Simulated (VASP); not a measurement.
# Sn4S (Im-3m) in VASP: relaxation of cell and atoms with PBE

Aim: the relaxation of cell and atoms of Sn4S with PBE.

All numbers are computed with VASP 6.6.1; they aren't measurements. Logs are shortened: lines on timing, memory, paths and dates and some standing lists are left out, and cuts for length are marked.

## Step 1: The cell of the first run

It takes space group Im-3m (No. 229, cubic). The conventional cell has a = 6.659 Å, b = 6.659 Å, c = 6.659 Å, α = 90.00°, β = 90.00°, γ = 90.00°. Sn (site symmetry -3m) has 2 S at 2.88 Å and 6 Sn at 3.33 Å within 3.8 Å. S (site symmetry m-3m) has 8 Sn at 2.88 Å within 3.8 Å.

The cell was generated, and may not be a known phase.

## Step 2: Relaxation of cell and atoms, PBE

Input file INCAR:

```
PREC = Accurate ; ENCUT = 600
EDIFF = 1E-6 ; ISMEAR = 0
SIGMA = 0.1 ; LREAL = False
LASPH = True ; NELM = 100
ALGO = Normal ; ISIF = 3
LWAVE = False ; LCHARG = False
GGA = PE ; IBRION = 2
NSW = 100 ; EDIFFG = -0.01
```

Input file KPOINTS:

```
regular mesh
0
Gamma
  8 8 8
```

Input file POSCAR:

```
Sn4S
1.0
   -3.3297276069      3.3297276069      3.3297276069
    3.3297276069     -3.3297276069      3.3297276069
    3.3297276069      3.3297276069     -3.3297276069
Sn S
4 1
Direct
    0.0000000000      0.0000000000      0.5000000000
    0.5000000000      0.0000000000      0.0000000000
    0.5000000000      0.5000000000      0.5000000000
    0.0000000000      0.5000000000      0.0000000000
    0.0000000000      0.0000000000      0.0000000000
```

Potentials or basis: VASP PAW PBE potentials, release 64 (Sn_d, S).

On the command line:

```bash
cat potpaw_PBE.64/Sn_d/POTCAR potpaw_PBE.64/S/POTCAR > POTCAR
mpirun -np 1 vasp_std > vasp.out
```

OUTCAR:

```text
PREC = Accurate
   ENCUT = 600
   EDIFF = 1E-6
   ISMEAR = 0
   LREAL = False
   LASPH = True
   NELM = 100
   ISIF = 3
   GGA = PE
   IBRION = 2
   NSW = 100
   EDIFFG = -0.01

 ion  position               nearest neighbor table
   1  0.000  0.000  0.500-   5 2.88   5 2.88   4 3.33   2 3.33   3 3.33   4 3.33   2 3.33   3 3.33

   2  0.500  0.000  0.000-   5 2.88   5 2.88   4 3.33   1 3.33   3 3.33   3 3.33   1 3.33   4 3.33

   3  0.500  0.500  0.500-   5 2.88   5 2.88   4 3.33   1 3.33   2 3.33   4 3.33   1 3.33   2 3.33

   4  0.000  0.500  0.000-   5 2.88   5 2.88   3 3.33   1 3.33   2 3.33   1 3.33   3 3.33   2 3.33

   5  0.000  0.000  0.000-   1 2.88   2 2.88   3 2.88   4 2.88   1 2.88   4 2.88   2 2.88   3 2.88

  LATTYP: Found a body centered cubic cell.
 ALAT       =     6.6594552138

  Lattice vectors:

 A1 = (  -3.3297276069,   3.3297276069,   3.3297276069)
 A2 = (   3.3297276069,  -3.3297276069,   3.3297276069)
 A3 = (   3.3297276069,   3.3297276069,  -3.3297276069)

Analysis of symmetry for initial positions (statically):
=====================================================================
 Subroutine PRICEL returns:
 Original cell was already a primitive cell.

 Routine SETGRP: Setting up the symmetry group for a
 body centered cubic supercell.

 Subroutine GETGRP returns: Found 48 space group operations
 (whereof 48 operations were pure point group operations)
 out of a pool of 48 trial point group operations.

The static configuration has the point symmetry O_h .

Analysis of symmetry for dynamics (positions and initial velocities):
=====================================================================
 Subroutine PRICEL returns:
 Original cell was already a primitive cell.

 Routine SETGRP: Setting up the symmetry group for a
 body centered cubic supercell.

 Subroutine GETGRP returns: Found 48 space group operations
 (whereof 48 operations were pure point group operations)
 out of a pool of 48 trial point group operations.

The dynamic configuration has the point symmetry O_h .

[... 161 lines left out ...]
  -------------------------------------------------------------------------------------
  Total       -0.1643977     -0.1643977     -0.1643977     -0.0000000     -0.0000000      0.0000000
  in kB       -1.7836931     -1.7836931     -1.7836931     -0.0000000     -0.0000000      0.0000000
  external PRESSURE =      -1.7836931 kB  Pullay stress =       0.0000000 kB

 VOLUME and BASIS-vectors are now :
 -----------------------------------------------------------------------------
  energy-cutoff  :      600.00
  volume of cell :      147.67
      direct lattice vectors                 reciprocal lattice vectors
    -3.329727607  3.329727607  3.329727607     0.000000000  0.150162433  0.150162433
     3.329727607 -3.329727607  3.329727607     0.150162433  0.000000000  0.150162433
     3.329727607  3.329727607 -3.329727607     0.150162433  0.150162433  0.000000000

 POSITION                                       TOTAL-FORCE (eV/Angst)
 -----------------------------------------------------------------------------------
      1.66486      1.66486     -1.66486        -0.000000     -0.000000      0.000000
     -1.66486      1.66486      1.66486         0.000000      0.000000      0.000000
      1.66486      1.66486      1.66486        -0.000000     -0.000000     -0.000000
      1.66486     -1.66486      1.66486        -0.000000     -0.000000     -0.000000
      0.00000      0.00000      0.00000         0.000000     -0.000000      0.000000
 -----------------------------------------------------------------------------------
    total drift:                                0.000000      0.000000     -0.000000

  FREE ENERGIE OF THE ION-ELECTRON SYSTEM (eV)
  ---------------------------------------------------
  free  energy   TOTEN  =       -18.7937466756 eV

  energy  without entropy=      -18.7768434505  energy(sigma->0) =      -18.78529506

--------------------------------------- Ionic step        2  -------------------------------------------

 number of electron      62.0000027 magnetization

 Free energy of the ion-electron system (eV)
  ---------------------------------------------------
  ext. energy  EPLUGINS =         0.00000000
  ---------------------------------------------------
  free energy    TOTEN  =       -18.79405903 eV

  energy without entropy =      -18.77730801  energy(sigma->0) =      -18.78568352

 E-fermi :   6.2765     XC(G=0):  -9.5280

 val. band max:        6.2563724424   @ k =   0.3750   0.1250   0.1250
 cond. band min:       6.2813235182   @ k =  -0.3750   0.3750   0.3750
 fundamental gap:      0.0249510757
 Fermi energy:         6.2765097561

 k-point     1 :       0.0000    0.0000    0.0000
  band No.  band energies     occupation
      1     -15.4413      2.00000
      2     -15.4370      2.00000
      3     -15.4370      2.00000
      4     -15.3546      2.00000
      5     -15.3546      2.00000
      6     -15.3546      2.00000
[... 949 lines left out ...]
     36       9.0464      0.00000
     37      10.4976      0.00000

 [... further k-points ...]
[... 5 lines left out ...]
  --------------------------------------------------------------------------------------
  -------------------------------------------------------------------------------------
  Total        0.0330150      0.0330150      0.0330150     -0.0000000     -0.0000000      0.0000000
  in kB        0.3599183      0.3599183      0.3599183     -0.0000000     -0.0000000      0.0000000
  external PRESSURE =       0.3599183 kB  Pullay stress =       0.0000000 kB

 VOLUME and BASIS-vectors are now :
 -----------------------------------------------------------------------------
  energy-cutoff  :      600.00
  volume of cell :      146.97
      direct lattice vectors                 reciprocal lattice vectors
    -3.324446006  3.324446006  3.324446006     0.000000000  0.150400999  0.150400999
     3.324446006 -3.324446006  3.324446006     0.150400999  0.000000000  0.150400999
     3.324446006  3.324446006 -3.324446006     0.150400999  0.150400999  0.000000000

 POSITION                                       TOTAL-FORCE (eV/Angst)
 -----------------------------------------------------------------------------------
      1.66222      1.66222     -1.66222        -0.000000     -0.000000      0.000000
     -1.66222      1.66222      1.66222         0.000000      0.000000     -0.000000
      1.66222      1.66222      1.66222        -0.000000      0.000000     -0.000000
      1.66222      4.98667      1.66222         0.000000     -0.000000     -0.000000
      0.00000     -0.00000      0.00000        -0.000000      0.000000      0.000000
 -----------------------------------------------------------------------------------
    total drift:                                0.000000      0.000000     -0.000000

  FREE ENERGIE OF THE ION-ELECTRON SYSTEM (eV)
  ---------------------------------------------------
  free  energy   TOTEN  =       -18.7940590314 eV

  energy  without entropy=      -18.7773080144  energy(sigma->0) =      -18.78568352

 reached required accuracy - stopping structural energy minimisation
```

OSZICAR:

```text
N       E                     dE             d eps       ncg     rms          rms(c)
DAV:   1     0.659565470654E+03    0.65957E+03   -0.33279E+04  2186   0.261E+03
[... 13 lines left out ...]
       N       E                     dE             d eps       ncg     rms          rms(c)
DAV:   1    -0.188081027333E+02   -0.14355E-01   -0.32359E-01  2598   0.673E+00    0.663E-01
DAV:   2    -0.187966843883E+02    0.11418E-01   -0.21206E-02  2573   0.171E+00    0.284E-01
DAV:   3    -0.187941685505E+02    0.25158E-02   -0.82053E-03  2838   0.102E+00    0.581E-02
DAV:   4    -0.187940745393E+02    0.94011E-04   -0.23692E-04  2340   0.113E-01    0.294E-02
DAV:   5    -0.187940580426E+02    0.16497E-04   -0.38768E-05  2032   0.304E-02    0.720E-03
DAV:   6    -0.187940590314E+02   -0.98880E-06   -0.81496E-06  2583   0.273E-02
   2 F= -.18794059E+02 E0= -.18785684E+02  d E =-.312356E-03
```

It took 3.9 min on 1 thread of Intel Xeon 8481C, shared host; peak memory 0.43 GiB.

Results:

```
Free energy                           : -18.7941 eV
Relaxed volume                        : 29.39 Å³/atom
Relaxed cell                          : a = 5.758 Å, b = 5.758 Å, c = 5.758 Å, α = 109.47°, β = 109.47°, γ = 109.47°
Space group after relaxing (to 0.1 Å) : Im-3m (No. 229)
Energy gained by relaxing             : 0.1 meV/atom
Ionic steps                           : 2
Pressure after relaxing               : 0.0 GPa
Band gap on the k mesh                : zero (bands 31 and 32 overlap by 1.42 eV)
```

Step by step:
```tsv
step	energy change (eV)	largest force (eV/Å)	pressure (GPa)	volume (Å³)
1	0.0000	0.0000	-0.18	147.67
2	-0.0003	0.0000	0.04	146.97
```

Final structure:
```
Sn S
1.0
    -3.32445    3.32445    3.32445
     3.32445   -3.32445    3.32445
     3.32445    3.32445   -3.32445
Sn S
4 1
Direct
  0.00000 0.00000 0.50000
  0.50000 0.00000 0.00000
  0.50000 0.50000 0.50000
  0.00000 0.50000 0.00000
  0.00000 0.00000 0.00000
```

Caveat: spin-orbit coupling is left out, which moves the levels of the heavy elements.

The gap in the log of VASP goes by the Fermi energy; the results here count the filled bands.